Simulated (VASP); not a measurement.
BeZn3Te, 5 atoms in the cell. It takes space group Pm-3m (No. 221, cubic). Conventional cell: a = 4.550 Å, b = 4.550 Å, c = 4.550 Å, α = 90.00°, β = 90.00°, γ = 90.00°. Be (site symmetry m-3m) has 6 Zn at 2.27 Å within 3.0 Å. Zn (site symmetry 4/mmm) has 2 Be at 2.27 Å within 3.0 Å. Within 4.2 Å of Te (site symmetry m-3m) lie 12 Zn at 3.22 Å and 8 Be at 3.94 Å. The cell was generated, and may not be a known phase.

```yaml
Program: VASP 6.6.1
Task: single point
Functional: PBE
Potentials_or_basis: VASP PAW PBE potentials, release 64 (Be, Zn, Te)
Cutoff: 600 eV
k_mesh: 4 × 4 × 4
Occupations: gaussian, width 0.2 eV
Spin: no spin polarisation
Dipole_correction: no
Further_INCAR_settings: ALGO = Normal; EDIFF = 1e-06; NBANDS = 30
```

Potentials or basis: VASP PAW PBE potentials, release 64 (Be, Zn, Te).

Launch:

```sh
$ cat potpaw_PBE.64/Be/POTCAR potpaw_PBE.64/Zn/POTCAR potpaw_PBE.64/Te/POTCAR > POTCAR
$ mpirun -np 1 vasp_std > vasp.out
```

Hardware: 1 thread of Intel Xeon 8481C (shared host).

Problem. Estimate the wall time of this run.

Solution. Wall time 26 s on 1 thread of Intel Xeon 8481C, with other jobs on the host, peak memory 0.22 GiB. Counts: scf iterations 12, k points 10.
